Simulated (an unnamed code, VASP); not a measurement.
# Cu: VASP beside the unnamed code

The input POSCAR:

```
Cu
1.0
    0.0000000000      1.8346125000      1.8075000000
    1.8346125000      0.0000000000      1.8075000000
    1.8346125000      1.8346125000      0.0000000000
Cu
1
Direct
    0.0000000000      0.0000000000      0.0000000000
```

File INCAR.step1:

```
SYSTEM = Cu
ALGO = Normal
EDIFF = 1E-4
ENCUT = 520
GGA = PE
ISMEAR = 0
LASPH = .True.
LCHARG = .False.
LREAL = .False.
LWAVE = .True.
NBANDS = 12
NELM = 100
PREC = Accurate
SIGMA = 0.15
```

File INCAR.step2:

```
SYSTEM = Cu
ALGO = Normal
EDIFF = 1E-6
ENCUT = 520
ISIF = 2
ISMEAR = 0
ISTART = 1
LASPH = .True.
LCHARG = .False.
LMIXTAU = .True.
LREAL = .False.
LWAVE = .False.
METAGGA = R2SCAN
NBANDS = 12
NELM = 100
PREC = Accurate
SIGMA = 0.15
```

The input KPOINTS:

```
k-points
0
Gamma
  22 22 22
  0 0 0
```

Input for the unnamed code:

```yaml
crystal:
  lattice:
    - [0.0, 1.8346125, 1.8075]
    - [1.8346125, 0.0, 1.8075]
    - [1.8346125, 1.8346125, 0.0]
  atoms:
    - { symbol: Cu, position: [0.0, 0.0, 0.0] }
basis:
  ecutwfc: 500
kpoints:
  mp_grid: { grid: [22, 22, 22] }
hamiltonian:
  xc: r2scan
scf:
  occupations: { method: gaussian, width: 0.15 }
output:
  forces: true
  stress: true
  eigenvalues: true
```

Change from the starting cell: strain +0.015 along x and y, +0.000 along z, atoms carried along.

Alike in both runs: task single point; functional r2SCAN; k mesh 22 × 22 × 22; occupations gaussian, width 0.15 eV; no spin polarisation.

|  | VASP | unnamed code |
| --- | --- | --- |
| version | VASP 6.6.1 | unnamed code |
| potentials or method | VASP PAW PBE potentials, release 64 (Cu) | scalar-relativistic, plane waves, PAW |
| plane-wave cutoff (eV) | 520 | 500 |
| valence electrons in the cell | 11 | 19 |

```tsv
	VASP	unnamed code	unnamed code less VASP
gap on the k mesh at the Fermi level (eV)	none	none	-
pressure (GPa)	-8.0	-8.6	-0.56
traceless stress, the component that is largest in VASP (GPa)	0.51	0.49	-0.017
```

VASP's potentials were made for PBE, not for r2SCAN. A gap of «none» marks a metal or a gap that the smearing closes. The functional is the same, so the differences come from potentials, cutoffs and numerics. VASP's potentials hold 11 valence electrons a cell and the unnamed code's 19, so a difference there can come from the potentials and not from the codes.

How long it took:

|  | VASP | unnamed code |
| --- | --- | --- |
| wall time | not given | 37 s |
| run on | 1 core | 1 thread |
| processor | Intel Xeon Platinum 8259CL (Skylake/Cascade Lake) | Intel Xeon at 2.5 GHz (Skylake/Cascade Lake) |
| launch command | `mpirun -np 1 vasp_std > vasp.out` | `dft run input.yaml --threads 1 --pin off --max-ram 2560MiB --backend cpu --events-out ev --progress --plain --runs-dir out` |

Each time is that of a single run on a host shared with other jobs, which can slow it. A run may also have computed things that aren't shown. The unnamed code was a development build.
